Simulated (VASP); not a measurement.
# Zr4Cl (P3m1) in VASP: single point with PBE

Aim: the single point of Zr4Cl with PBE.

Program: VASP 6.6.1. These are calculated values, not measurements. Logs are shortened: lines on timing, memory, paths and dates and some standing lists are left out, and cuts for length are marked.

## 1. The cell of the first run

The typed cell holds 5 atoms: a = 6.022 Å, b = 6.022 Å, c = 4.494 Å, α = 90.00°, β = 90.00°, γ = 120.00°.

The cell was generated, and may not be a known phase.

## 2. Single point, PBE

Input file INCAR:

```
ALGO = Normal
EDIFF = 1E-6
ENCUT = 500
GGA = PE
GGA_COMPAT = False
ISIF = 2
ISMEAR = 0
LASPH = True
LCHARG = False
LREAL = False
LWAVE = False
NBANDS = 36
NELM = 120
PREC = Accurate
SIGMA = 0.2
```

Input file KPOINTS:

```
k-points
0
Gamma
  4 4 3
```

Input file POSCAR:

```
Zr4Cl
1.0
    6.0218360539     -0.0000000035      0.0000000000
   -3.0109180239      5.2150630019      0.0000000000
    0.0000000000      0.0000000000      4.4941777643
Zr Cl
4 1
Direct
    0.1691715417      0.8308284583      0.7817814187
    0.1691715417      0.3383430834      0.7817814187
    0.6616569166      0.8308284583      0.7817814187
    0.3333333333      0.6666666667      0.2817923863
    0.6666666667      0.3333333333      0.7820585575
```

Potentials or basis: VASP PAW PBE potentials, release 64 (Zr_sv, Cl).

Launch:

```
cat potpaw_PBE.64/Zr_sv/POTCAR potpaw_PBE.64/Cl/POTCAR > POTCAR
mpirun -np 1 vasp_std > vasp.out
```

OUTCAR:

```text
EDIFF = 1E-6
   ENCUT = 500
   GGA = PE
   ISIF = 2
   ISMEAR = 0
   LASPH = True
   LREAL = False
   NELM = 120
   PREC = Accurate

 ion  position               nearest neighbor table
   1  0.169  0.831  0.782-   4 2.83   4 2.83   3 2.97   2 2.97   5 3.01   5 3.01   3 3.06   2 3.06

   2  0.169  0.338  0.782-   4 2.83   4 2.83   1 2.97   3 2.97   5 3.01   5 3.01   1 3.06   3 3.06

   3  0.662  0.831  0.782-   4 2.83   4 2.83   1 2.97   2 2.97   5 3.01   5 3.01   1 3.06   2 3.06

   4  0.333  0.667  0.282-   1 2.83   3 2.83   2 2.83   1 2.83   3 2.83   2 2.83
   5  0.667  0.333  0.782-   2 3.01   3 3.01   1 3.01   1 3.01   2 3.01   3 3.01

  LATTYP: Found a hexagonal cell.
 ALAT       =     6.0218360539
 C/A-ratio  =     0.7463135369

  Lattice vectors:

 A1 = (   6.0218360539,  -0.0000000035,   0.0000000000)
 A2 = (  -3.0109180239,   5.2150630019,   0.0000000000)
 A3 = (   0.0000000000,   0.0000000000,   4.4941777643)

Analysis of symmetry for initial positions (statically):
=====================================================================
 Subroutine PRICEL returns:
 Original cell was already a primitive cell.

 Routine SETGRP: Setting up the symmetry group for a
 hexagonal supercell.

 Subroutine GETGRP returns: Found  6 space group operations
 (whereof  6 operations were pure point group operations)
 out of a pool of 24 trial point group operations.

The static configuration has the point symmetry C_3v.

Analysis of symmetry for dynamics (positions and initial velocities):
=====================================================================
 Subroutine PRICEL returns:
 Original cell was already a primitive cell.

 Routine SETGRP: Setting up the symmetry group for a
 hexagonal supercell.

 Subroutine GETGRP returns: Found  6 space group operations
 (whereof  6 operations were pure point group operations)
 out of a pool of 24 trial point group operations.

The dynamic configuration has the point symmetry C_3v.

 Subroutine INISYM returns: Found  6 space group operations
 (whereof  6 operations are pure point group operations),
 and found     1 'primitive' translations

----------------------------------------------------------------------------------------

                                     Primitive cell

  volume of cell :     141.1363

  direct lattice vectors                    reciprocal lattice vectors
     6.021836054 -0.000000003  0.000000000     0.166062309  0.095876119  0.000000000
    -3.010918024  5.215063002  0.000000000     0.000000000  0.191752238  0.000000000
     0.000000000  0.000000000  4.494177764     0.000000000  0.000000000  0.222510113

  length of vectors
     6.021836054  6.021836054  4.494177764     0.191752238  0.191752238  0.222510113

  position of ions in fractional coordinates (direct lattice)
     0.169171542  0.830828458  0.781781419
     0.169171542  0.338343083  0.781781419
     0.661656917  0.830828458  0.781781419
     0.333333333  0.666666667  0.281792386
     0.666666667  0.333333333  0.782058558

  ion indices of the primitive-cell ions
   primitive index   ion index
                 1           1
                 2           2
                 3           3
                 4           4
                 5           5

----------------------------------------------------------------------------------------

 KPOINTS: k-points

Automatic generation of k-mesh.
 Grid dimensions read from file:
 generate k-points for:    4    4    3

 Generating k-lattice:

  Cartesian coordinates                     Fractional coordinates (reciprocal lattice)
     0.041515577  0.023969030  0.000000000     0.250000000 -0.000000000  0.000000000
     0.000000000  0.047938059  0.000000000     0.000000000  0.250000000  0.000000000
     0.000000000  0.000000000  0.074170038     0.000000000  0.000000000  0.333333333

  Length of vectors
     0.047938059  0.047938059  0.074170038

  Shift w.r.t. Gamma in fractional coordinates (k-lattice)
     0.000000000  0.000000000  0.000000000

 Subroutine IBZKPT returns following result:
 ===========================================

 Found      9 irreducible k-points:

 Following reciprocal coordinates:
            Coordinates               Weight
  0.000000  0.000000  0.000000      1.000000
  0.250000  0.000000  0.000000      6.000000
  0.500000  0.000000  0.000000      3.000000
  0.250000  0.250000  0.000000      6.000000
  0.000000  0.000000  0.333333      2.000000
  0.250000  0.000000  0.333333      6.000000
 -0.000000  0.250000  0.333333      6.000000
  0.500000  0.000000  0.333333      6.000000
  0.250000  0.250000  0.333333     12.000000
   k-points           NKPTS =      9   k-points in BZ     NKDIM =      9   number of bands    NBANDS=     36
   number of dos      NEDOS =    301   number of ions     NIONS =      5
   total plane-waves  NPLWV =  82944
   dimension x,y,z NGX =    48 NGY =   48 NGZ =   36
   dimension x,y,z NGXF=    96 NGYF=   96 NGZF=   72
   ions per type =               4   1
   NGX,Y,Z   is equivalent  to a cutoff of  13.25, 13.25, 13.32 a.u.
   NGXF,Y,Z  is equivalent  to a cutoff of  26.50, 26.50, 26.63 a.u.
 SYSTEM =  unknown system
   PREC   = accura    normal or accurate (medium, high low for compatibility)
   ISTART =      0    job   : 0-new  1-cont  2-samecut
   ICHARG =      2    charge: 1-file 2-atom 10-const
   ISPIN  =      1    spin polarized calculation?
   LNONCOLLINEAR =      F non collinear calculations
   LSORBIT =      F    spin-orbit coupling
   LASPH  =      T    aspherical Exc in radial PAW
   ENCUT  =  500.0 eV  36.75 Ry    6.06 a.u.  10.98 10.98  8.19*2*pi/ulx,y,z
   NELM   =    120;   NELMIN=  2; NELMDL= -5     # of ELM steps
   EDIFF  = 0.1E-05   stopping-criterion for ELM
   LREAL  =      F    real-space projection
   EDIFFG = 0.1E-04   stopping-criterion for IOM
   NSW    =      0    number of steps for IOM
   IBRION =     -1    ionic relax: 0-MD 1-quasi-New 2-CG
   NFREE  =      0    steps in history (QN), initial steepest desc. (CG)
   ISIF   =      2    stress and relaxation
   ISYM   =      2    0-nonsym 1-usesym 2-fastsym
   POTIM  = 0.5000    time-step for ionic-motion
   TEBEG  =    0.0;   TEEND  =   0.0 temperature during run
   PSTRESS=    0.0 pullay stress
   NELECT =      55.0000    total number of electrons
   NUPDOWN=      -1.0000    fix difference up-down
   EMIN   =  10.00;   EMAX   =-10.00  energy-range for DOS
   EFERMI =   0.00;   METHOD = LEGACY
   ISMEAR =     0;   SIGMA  =   0.20  broadening in eV -4-tet -1-fermi 0-gaus
   EFERMI_NEDOS =   21; number of points for ismear=-14 and -15
   IALGO  =     38    algorithm
   IMIX   =      4    mixing-type and parameters
     AMIX     =   0.40;   BMIX     =  1.00
     AMIX_MAG =   1.60;   BMIX_MAG =  1.00
  volume/ion in A,a.u.               =      28.23       190.49
  Fermi-wavevector in a.u.,A,eV,Ry     =   1.195775  2.259687 19.454670  1.429878
  Thomas-Fermi vector in A             =   2.331732
   LORBIT       =      0    0 simple, 1 ext, 2 COOP (PROOUT), +10 PAW based schemes
   GGA     = PE    functional components
   LHFCALC =     F    Hartree Fock is set to
   AEXX    =    0.0000 exact exchange contribution
   IVDW    =     0    specifies the selected vdW correction
   LEPSILON=     F    determine dielectric tensor
   LRPA    =     F    only Hartree local field effects (RPA)
 non-spin polarized calculation
 Gauss-broadening in eV      SIGMA  =   0.20
  energy-cutoff  :      500.00
  volume of cell :      141.14
 maximum number of plane-waves:      3595
 NGX is ok and might be reduce to    48

 number of electron      54.9999999 magnetization

 Free energy of the ion-electron system (eV)
  ---------------------------------------------------
  ext. energy  EPLUGINS =         0.00000000
  ---------------------------------------------------
  free energy    TOTEN  =       -32.11814504 eV

  energy without entropy =      -32.02071654  energy(sigma->0) =      -32.06943079

 E-fermi :   5.9723     XC(G=0):  -9.4905

 val. band max:        5.9000590486   @ k =   0.2500   0.2500   0.0000
 cond. band min:       6.0634711916   @ k =   0.0000   0.0000   0.0000
 fundamental gap:      0.1634121430
 Fermi energy:         5.9722744811

 k-point     1 :       0.0000    0.0000    0.0000
  band No.  band energies     occupation
      1     -42.9826      2.00000
      2     -42.8040      2.00000
      3     -42.8040      2.00000
      4     -42.1115      2.00000
      5     -21.5433      2.00000
      6     -21.4923      2.00000
[... 28 lines left out ...]
     35       8.4983      0.00000
     36       8.6008      0.00000

 k-point     2 :       0.2500    0.0000    0.0000
  band No.  band energies     occupation
      1     -42.9635      2.00000
      2     -42.8249      2.00000
      3     -42.8040      2.00000
      4     -42.1102      2.00000
      5     -21.4750      2.00000
      6     -21.4492      2.00000
[... 28 lines left out ...]
     35       8.2929      0.00000
     36       8.5121      0.00000

 k-point     3 :       0.5000    0.0000    0.0000
  band No.  band energies     occupation
      1     -42.9356      2.00000
      2     -42.8547      2.00000
      3     -42.8041      2.00000
      4     -42.1089      2.00000
      5     -21.4560      2.00000
      6     -21.4076      2.00000
[... 28 lines left out ...]
     35       7.7310      0.00000
     36       8.7002      0.00000
[... 157 lines left out ...]
 k-point     8 :       0.5000    0.0000    0.3333
  band No.  band energies     occupation
      1     -42.9133      2.00000
      2     -42.8520      2.00000
      3     -42.8036      2.00000
      4     -42.1366      2.00000
      5     -21.5760      2.00000
      6     -21.2567      2.00000
[... 28 lines left out ...]
     35       7.5114      0.00000
     36       8.2749      0.00000

 k-point     9 :       0.2500    0.2500    0.3333
  band No.  band energies     occupation
      1     -42.9133      2.00000
      2     -42.8520      2.00000
      3     -42.8036      2.00000
      4     -42.1366      2.00000
      5     -21.5546      2.00000
      6     -21.2780      2.00000
[... 28 lines left out ...]
     35       7.7402      0.00000
     36       8.3822      0.00000

------------------------ aborting loop because EDIFF is reached ----------------------------------------

  FORCE on cell =-STRESS in cart. coord.  units (eV):
  Direction    XX          YY          ZZ          XY          YZ          ZX
  --------------------------------------------------------------------------------------
  -------------------------------------------------------------------------------------
  Total        0.5627235      0.5627235     -0.0661807      0.0000000      0.0000000      0.0000000
  in kB        6.3880296      6.3880296     -0.7512826      0.0000000      0.0000000      0.0000000
  external PRESSURE =       4.0082589 kB  Pullay stress =       0.0000000 kB

 VOLUME and BASIS-vectors are now :
 -----------------------------------------------------------------------------
  energy-cutoff  :      500.00
  volume of cell :      141.14
      direct lattice vectors                 reciprocal lattice vectors
     6.021836054 -0.000000003  0.000000000     0.166062309  0.095876119  0.000000000
    -3.010918024  5.215063002  0.000000000     0.000000000  0.191752238  0.000000000
     0.000000000  0.000000000  4.494177764     0.000000000  0.000000000  0.222510113

 POSITION                                       TOTAL-FORCE (eV/Angst)
 -----------------------------------------------------------------------------------
     -1.48283      4.33282      3.51346         0.019131     -0.011046      0.000370
      0.00000      1.76448      3.51346         0.000000      0.022091      0.000370
      1.48283      4.33282      3.51346        -0.019131     -0.011046      0.000370
      0.00000      3.47671      1.26643        -0.000000      0.000000     -0.000393
      3.01092      1.73835      3.51471         0.000000      0.000000     -0.000718
 -----------------------------------------------------------------------------------
    total drift:                                0.000000     -0.000000     -0.000023

  FREE ENERGIE OF THE ION-ELECTRON SYSTEM (eV)
  ---------------------------------------------------
  free  energy   TOTEN  =       -32.1181450352 eV

  energy  without entropy=      -32.0207165443  energy(sigma->0) =      -32.06943079
```

It took 51 s on 1 thread of Intel Xeon (Emerald Rapids), shared host; peak memory 0.27 GiB.

What came out:

```
Free energy            : -32.1181 eV
Pressure               : 0.4 GPa
Largest force          : 0.022 eV/Å
Band gap on the k mesh : zero (an odd number of electrons rules out a gap without spin polarisation)
```

Forces on the atoms (eV/Å):
```
Zr   0.019 -0.011  0.000
Zr   0.000  0.022  0.000
Zr  -0.019 -0.011  0.000
Zr   0.000  0.000  0.000
Cl   0.000  0.000 -0.001
```

Caveat: the k points lie up to 0.47 Å⁻¹ apart, too coarse for converged energies and pressures of a metal.

The gap in the log of VASP goes by the Fermi energy; the results here count the filled bands.